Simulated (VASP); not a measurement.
# Ag (Im-3m) in VASP: notebook

Ag is run at these levels: r2SCAN; tasks: single point.

All numbers are computed with VASP 6.6.1; they aren't measurements. Logs are shortened: lines on timing, memory, paths and dates and some standing lists are left out, and cuts for length are marked.

### 1 The cell of the first run

It takes space group Im-3m (No. 229, cubic). Conventional cell: a = 3.267 Å, b = 3.267 Å, c = 3.267 Å, α = 90.00°, β = 90.00°, γ = 90.00°. Ag (site symmetry m-3m) has 14 Ag at 2.83 to 3.27 Å within 3.7 Å.

This isn't the form of Ag at room conditions, which is fcc.

### 2 Single point, r2SCAN

The input, POSCAR:

```
Ag
1.0
   -1.6334119901      1.6334119901      1.6334119901
    1.6334119901     -1.6334119901      1.6334119901
    1.6334119901      1.6334119901     -1.6334119901
Ag
1
Direct
    0.0000000000      0.0000000000      0.0000000000
```

The input, INCAR.step1:

```
SYSTEM = Ag
PREC = Accurate ; ENCUT = 550
ISMEAR = 0 ; SIGMA = 0.1
LREAL = .False. ; LASPH = .True.
NELM = 120 ; NBANDS = 12
GGA = PE ; ALGO = Normal
EDIFF = 1E-5 ; LWAVE = .True.
LCHARG = .False. ; GGA_COMPAT = .False.
```

The input, INCAR.step2:

```
SYSTEM = Ag
PREC = Accurate ; ENCUT = 550
EDIFF = 1E-6 ; ISMEAR = 0
SIGMA = 0.1 ; LREAL = .False.
LASPH = .True. ; NELM = 120
ALGO = Normal ; ISIF = 2
LWAVE = .False. ; LCHARG = .False.
METAGGA = R2SCAN ; LMIXTAU = .True.
NBANDS = 12 ; ISTART = 1
GGA_COMPAT = .False.
```

The input, KPOINTS:

```
Automatic mesh
0
Gamma
  8 8 8
  0 0 0
```

Potentials or basis: VASP PAW PBE potentials, release 64 (Ag).

Started as:

```sh
cat potpaw_PBE.64/Ag/POTCAR > POTCAR
cp INCAR.step1 INCAR
mpirun -np 1 vasp_std > vasp.out
cp INCAR.step2 INCAR
mpirun -np 1 vasp_std > vasp.out
```

OUTCAR:

```text
SYSTEM = Ag
   PREC = Accurate
   ENCUT = 550
   EDIFF = 1E-6
   ISMEAR = 0
   LREAL = .False.
   LASPH = .True.
   NELM = 120
   ISIF = 2
   METAGGA = R2SCAN
   ISTART = 1

 ion  position               nearest neighbor table
   1  0.000  0.000  0.000-

  LATTYP: Found a body centered cubic cell.
 ALAT       =     3.2668239802

  Lattice vectors:

 A1 = (  -1.6334119901,   1.6334119901,   1.6334119901)
 A2 = (   1.6334119901,  -1.6334119901,   1.6334119901)
 A3 = (   1.6334119901,   1.6334119901,  -1.6334119901)

Analysis of symmetry for initial positions (statically):
=====================================================================
 Subroutine PRICEL returns:
 Original cell was already a primitive cell.

 Routine SETGRP: Setting up the symmetry group for a
 body centered cubic supercell.

 Subroutine GETGRP returns: Found 48 space group operations
 (whereof 48 operations were pure point group operations)
 out of a pool of 48 trial point group operations.

The static configuration has the point symmetry O_h .

Analysis of symmetry for dynamics (positions and initial velocities):
=====================================================================
 Subroutine PRICEL returns:
 Original cell was already a primitive cell.

 Routine SETGRP: Setting up the symmetry group for a
 body centered cubic supercell.

 Subroutine GETGRP returns: Found 48 space group operations
 (whereof 48 operations were pure point group operations)
 out of a pool of 48 trial point group operations.

The dynamic configuration has the point symmetry O_h .

 Subroutine INISYM returns: Found 48 space group operations
 (whereof 48 operations are pure point group operations),
 and found     1 'primitive' translations

----------------------------------------------------------------------------------------

                                     Primitive cell

  volume of cell :      17.4320

  direct lattice vectors                    reciprocal lattice vectors
    -1.633411990  1.633411990  1.633411990     0.000000000  0.306107708  0.306107708
     1.633411990 -1.633411990  1.633411990     0.306107708  0.000000000  0.306107708
     1.633411990  1.633411990 -1.633411990     0.306107708  0.306107708  0.000000000

  length of vectors
     2.829152557  2.829152557  2.829152557     0.432901672  0.432901672  0.432901672

  position of ions in fractional coordinates (direct lattice)
     0.000000000  0.000000000  0.000000000

  ion indices of the primitive-cell ions
   primitive index   ion index
                 1           1

----------------------------------------------------------------------------------------

 KPOINTS: Automatic mesh

Automatic generation of k-mesh.
 Grid dimensions read from file:
 generate k-points for:    8    8    8

 Generating k-lattice:

  Cartesian coordinates                     Fractional coordinates (reciprocal lattice)
     0.000000000  0.038263463  0.038263463     0.125000000  0.000000000  0.000000000
     0.038263463  0.000000000  0.038263463     0.000000000  0.125000000  0.000000000
     0.038263463  0.038263463  0.000000000     0.000000000  0.000000000  0.125000000

  Length of vectors
     0.054112709  0.054112709  0.054112709

  Shift w.r.t. Gamma in fractional coordinates (k-lattice)
     0.000000000  0.000000000  0.000000000

 Subroutine IBZKPT returns following result:
 ===========================================

 Found     29 irreducible k-points:

 Following reciprocal coordinates:
            Coordinates               Weight
  0.000000  0.000000  0.000000      1.000000
  0.125000  0.000000  0.000000     12.000000
  0.250000  0.000000  0.000000     12.000000
  0.375000  0.000000  0.000000     12.000000
  0.500000  0.000000  0.000000      6.000000
  0.125000  0.125000  0.000000     24.000000
[... 16 lines left out ...]
 -0.250000  0.250000  0.250000      6.000000
 -0.375000  0.375000  0.250000     24.000000
 [... further k-points ...]
   k-points           NKPTS =     29   k-points in BZ     NKDIM =     29   number of bands    NBANDS=     12
   number of dos      NEDOS =    301   number of ions     NIONS =      1
   total plane-waves  NPLWV =  13824
   dimension x,y,z NGX =    24 NGY =   24 NGZ =   24
   dimension x,y,z NGXF=    48 NGYF=   48 NGZF=   48
   ions per type =               1
   NGX,Y,Z   is equivalent  to a cutoff of  14.10, 14.10, 14.10 a.u.
   NGXF,Y,Z  is equivalent  to a cutoff of  28.21, 28.21, 28.21 a.u.
 SYSTEM =  Ag
   PREC   = accura    normal or accurate (medium, high low for compatibility)
   ISTART =      1    job   : 0-new  1-cont  2-samecut
   ICHARG =      0    charge: 1-file 2-atom 10-const
   ISPIN  =      1    spin polarized calculation?
   LNONCOLLINEAR =      F non collinear calculations
   LSORBIT =      F    spin-orbit coupling
   LASPH  =      T    aspherical Exc in radial PAW
   ENCUT  =  550.0 eV  40.42 Ry    6.36 a.u.   5.41  5.41  5.41*2*pi/ulx,y,z
   NELM   =    120;   NELMIN=  2; NELMDL=  0     # of ELM steps
   EDIFF  = 0.1E-05   stopping-criterion for ELM
   LREAL  =      F    real-space projection
   EDIFFG = 0.1E-04   stopping-criterion for IOM
   NSW    =      0    number of steps for IOM
   IBRION =     -1    ionic relax: 0-MD 1-quasi-New 2-CG
   NFREE  =      0    steps in history (QN), initial steepest desc. (CG)
   ISIF   =      2    stress and relaxation
   ISYM   =      2    0-nonsym 1-usesym 2-fastsym
   POTIM  = 0.5000    time-step for ionic-motion
   TEBEG  =    0.0;   TEEND  =   0.0 temperature during run
   PSTRESS=    0.0 pullay stress
   NELECT =      11.0000    total number of electrons
   NUPDOWN=      -1.0000    fix difference up-down
   EMIN   =  10.00;   EMAX   =-10.00  energy-range for DOS
   EFERMI =   0.00;   METHOD = LEGACY
   ISMEAR =     0;   SIGMA  =   0.10  broadening in eV -4-tet -1-fermi 0-gaus
   EFERMI_NEDOS =   21; number of points for ismear=-14 and -15
   IALGO  =     38    algorithm
   IMIX   =      4    mixing-type and parameters
     AMIX     =   0.40;   BMIX     =  1.00
     AMIX_MAG =   1.60;   BMIX_MAG =  1.00
  volume/ion in A,a.u.               =      17.43       117.64
  Fermi-wavevector in a.u.,A,eV,Ry     =   1.404182  2.653519 26.826966  1.971726
  Thomas-Fermi vector in A             =   2.526769
   LORBIT       =      0    0 simple, 1 ext, 2 COOP (PROOUT), +10 PAW based schemes
   METAGGA = R2SCAN    functional components
   LHFCALC =     F    Hartree Fock is set to
   AEXX    =    0.0000 exact exchange contribution
   IVDW    =     0    specifies the selected vdW correction
   LEPSILON=     F    determine dielectric tensor
   LRPA    =     F    only Hartree local field effects (RPA)
 non-spin polarized calculation
 Gauss-broadening in eV      SIGMA  =   0.10
  energy-cutoff  :      550.00
  volume of cell :       17.43
 maximum number of plane-waves:       532
 NGX is ok and might be reduce to    24

 number of electron      11.0000003 magnetization

 Free energy of the ion-electron system (eV)
  ---------------------------------------------------
  ext. energy  EPLUGINS =         0.00000000
  ---------------------------------------------------
  free energy    TOTEN  =       -21.27512787 eV

  energy without entropy =      -21.26819851  energy(sigma->0) =      -21.27166319

 E-fermi :   8.3019     XC(G=0): -12.8207

 val. band max:        8.1862971112   @ k =   0.5000   0.0000   0.0000
 cond. band min:       8.3097797840   @ k =   0.3750   0.1250   0.0000
 fundamental gap:      0.1234826729
 Fermi energy:         8.3019152653

 k-point     1 :       0.0000    0.0000    0.0000
  band No.  band energies     occupation
      1       0.3419      2.00000
      2       2.9467      2.00000
      3       2.9467      2.00000
      4       2.9467      2.00000
      5       4.2517      2.00000
      6       4.2517      2.00000
      7      26.7669      0.00000
      8      26.7669      0.00000
      9      26.7669      0.00000
     10      32.9107      0.00000
     11      32.9107      0.00000
     12      32.9107      0.00000

 k-point     2 :       0.1250    0.0000    0.0000
  band No.  band energies     occupation
      1       0.8460      2.00000
      2       2.8272      2.00000
      3       2.9760      2.00000
      4       3.2343      2.00000
      5       4.1382      2.00000
      6       4.2612      2.00000
      7      25.1351      0.00000
      8      26.3610      0.00000
      9      27.0752      0.00000
     10      30.0446      0.00000
     11      30.3654      0.00000
     12      30.3906      0.00000

 k-point     3 :       0.2500    0.0000    0.0000
  band No.  band energies     occupation
      1       1.7297      2.00000
      2       2.5493      2.00000
      3       3.5427      2.00000
      4       3.9879      2.00000
      5       4.0514      2.00000
      6       4.2946      2.00000
      7      20.4384      0.00000
      8      24.3755      0.00000
      9      26.8193      0.00000
     10      27.7470      0.00000
     11      29.2469      0.00000
     12      31.4916      0.00000
[... 286 lines left out ...]
 k-point    23 :      -0.2500    0.2500    0.2500
  band No.  band energies     occupation
      1       2.6272      2.00000
      2       2.8470      2.00000
      3       3.4420      2.00000
      4       3.4420      2.00000
      5       3.9365      2.00000
      6       6.1337      2.00000
      7      21.5767      0.00000
      8      21.5767      0.00000
      9      22.4559      0.00000
     10      22.8430      0.00000
     11      34.0152      0.00000
     12      34.0152      0.00000

 k-point    24 :      -0.3750    0.3750    0.2500
  band No.  band energies     occupation
      1       2.2747      2.00000
      2       2.5749      2.00000
      3       3.4454      2.00000
      4       3.8460      2.00000
      5       4.6959      2.00000
      6       8.5614      0.00024
      7      16.8758      0.00000
      8      19.4430      0.00000
      9      21.9625      0.00000
     10      24.4683      0.00000
     11      31.8341      0.00000
     12      33.9971      0.00000

 [... further k-points ...]
[... 5 lines left out ...]
  --------------------------------------------------------------------------------------
  -------------------------------------------------------------------------------------
  Total        0.0041921      0.0041921      0.0041921     -0.0000000      0.0000000      0.0000000
  in kB        0.3852977      0.3852977      0.3852977     -0.0000000      0.0000000      0.0000000
  external PRESSURE =       0.3852977 kB  Pullay stress =       0.0000000 kB

 VOLUME and BASIS-vectors are now :
 -----------------------------------------------------------------------------
  energy-cutoff  :      550.00
  volume of cell :       17.43
      direct lattice vectors                 reciprocal lattice vectors
    -1.633411990  1.633411990  1.633411990     0.000000000  0.306107708  0.306107708
     1.633411990 -1.633411990  1.633411990     0.306107708  0.000000000  0.306107708
     1.633411990  1.633411990 -1.633411990     0.306107708  0.306107708  0.000000000

 POSITION                                       TOTAL-FORCE (eV/Angst)
 -----------------------------------------------------------------------------------
      0.00000      0.00000      0.00000        -0.000000      0.000000     -0.000000
 -----------------------------------------------------------------------------------
    total drift:                               -0.000000      0.000000     -0.000000

  FREE ENERGIE OF THE ION-ELECTRON SYSTEM (eV)
  ---------------------------------------------------
  free  energy   TOTEN  =       -21.2751278707 eV

  energy  without entropy=      -21.2681985078  energy(sigma->0) =      -21.27166319
```

It took 22 s on 1 thread of Intel Xeon 8481C, shared host; peak memory 0.15 GiB.

What came out:

- Free energy: -21.2751 eV
- Pressure: 0.0 GPa
- Band gap on the k mesh: zero (an odd number of electrons rules out a gap without spin polarisation)

Caveat: the PAW data sets were made with another functional, which shifts forces and pressure a little.

### 3 Single point, r2SCAN

This run uses another cell than the first one, of 20.02 Å³/atom.

The input, POSCAR:

```
Ag
1.0
   -1.7105256789      1.7105256789      1.7105256789
    1.7105256789     -1.7105256789      1.7105256789
    1.7105256789      1.7105256789     -1.7105256789
Ag
1
Direct
    0.0000000000      0.0000000000      0.0000000000
```

The input, INCAR.step1:

```
SYSTEM = Ag
  ALGO = Normal
  EDIFF = 1E-5
  ENCUT = 550
  GGA = PE
  GGA_COMPAT = .FALSE.
  ISMEAR = 0
  LASPH = .TRUE.
  LCHARG = .FALSE.
  LREAL = .FALSE.
  LWAVE = .TRUE.
  NBANDS = 12
  NELM = 120
  PREC = Accurate
  SIGMA = 0.1
```

The input, INCAR.step2:

```
SYSTEM = Ag
  ALGO = Normal
  EDIFF = 1E-6
  ENCUT = 550
  GGA_COMPAT = .FALSE.
  ISIF = 2
  ISMEAR = 0
  ISTART = 1
  LASPH = .TRUE.
  LCHARG = .TRUE.
  LELF = .TRUE.
  LMIXTAU = .TRUE.
  LREAL = .FALSE.
  LVHAR = .TRUE.
  LWAVE = .FALSE.
  METAGGA = R2SCAN
  NBANDS = 12
  NELM = 120
  PREC = Accurate
  SIGMA = 0.1
```

The input, KPOINTS:

```
k-points
0
G
  8 8 8
  0 0 0
```

Potentials or basis: VASP PAW PBE potentials, release 64 (Ag).

Started as:

```sh
cat potpaw_PBE.64/Ag/POTCAR > POTCAR
cp INCAR.step1 INCAR
mpirun -np 1 vasp_std > vasp.out
cp INCAR.step2 INCAR
mpirun -np 1 vasp_std > vasp.out
```

It used 26 s of CPU time on 1 thread of Intel Xeon 8481C (shared host).

Results (log left out):

- Free energy: -21.1942 eV
- Pressure: -8.8 GPa
- Band gap on the k mesh: zero (an odd number of electrons rules out a gap without spin polarisation)

Levels at points of the mesh, in eV from the Fermi level:
| k point | band 2 | band 3 | band 4 | band 5 | band 6 | band 7 | band 8 | band 9 |
| --- | --- | --- | --- | --- | --- | --- | --- | --- |
| (0.00, 0.00, 0.00) | -4.91 | -4.91 | -4.91 | -3.87 | -3.87 | 17.81 | 17.81 | 17.81 |
| (0.50, 0.00, 0.00) | -5.50 | -3.92 | -3.79 | -3.10 | 0.19 | 3.20 | 13.00 | 13.41 |
| (0.50, 0.50, 0.50) | -5.98 | -3.28 | -3.28 | -3.28 | 6.55 | 6.55 | 6.55 | 10.86 |

Caveat: the cell stands under tension; the PAW data sets were made with another functional, which shifts forces and pressure a little.

The gap in the log of VASP goes by the Fermi energy; the results here count the filled bands.